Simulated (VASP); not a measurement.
Here is a VASP 6.6.1 calculation.

INCAR

```
  PREC = Accurate
  ENCUT = 600
  EDIFF = 1E-6
  ISMEAR = 0
  SIGMA = 0.02
  LREAL = False
  LASPH = True
  NELM = 120
  ALGO = Normal
  ISIF = 2
  LWAVE = False
  LCHARG = False
  GGA = PS
  NBANDS = 16
  GGA_COMPAT = False
```

Contents of KPOINTS:

```
Automatic mesh
0
Gamma
  6 4 6
```

POSCAR

```
MgS
1.0
    3.8461425705      0.0000000000      0.0000000000
    0.0000000000      5.4392669714      0.0000000000
    0.0000000000      0.0000000000      4.1205379025
Mg S
2 2
Direct
    0.0000000000      0.0000000000      0.0000000000
    0.5000000000      0.5000000000      0.4999970000
    0.5000000000      0.2500000000      0.0000000000
    0.0000000000      0.7500000000      0.4999970000
```

Potentials or basis: VASP PAW PBE potentials, release 64 (Mg, S).

Launch:

```bash
$ cat potpaw_PBE.64/Mg/POTCAR potpaw_PBE.64/S/POTCAR > POTCAR
$ mpirun -np 1 vasp_std > vasp.out
```

(1) What does it give for the largest force?

(2) Predict the band gap on the k mesh.

(3) Predict the pressure.

## Answers

(1) 0.540 eV/Å.

(2) 3.42 eV.

(3) 3.1 GPa.

Caveat: the stress differs along the axes, from -1 to 7 GPa; the PAW data sets were made with another functional, which shifts forces and pressure a little.

Run time: the PBEsol single point behind this (4 atoms in its input) took 69 s (wall time) on one MPI rank of Intel Xeon 8481C. The host was shared, so the time is rough.
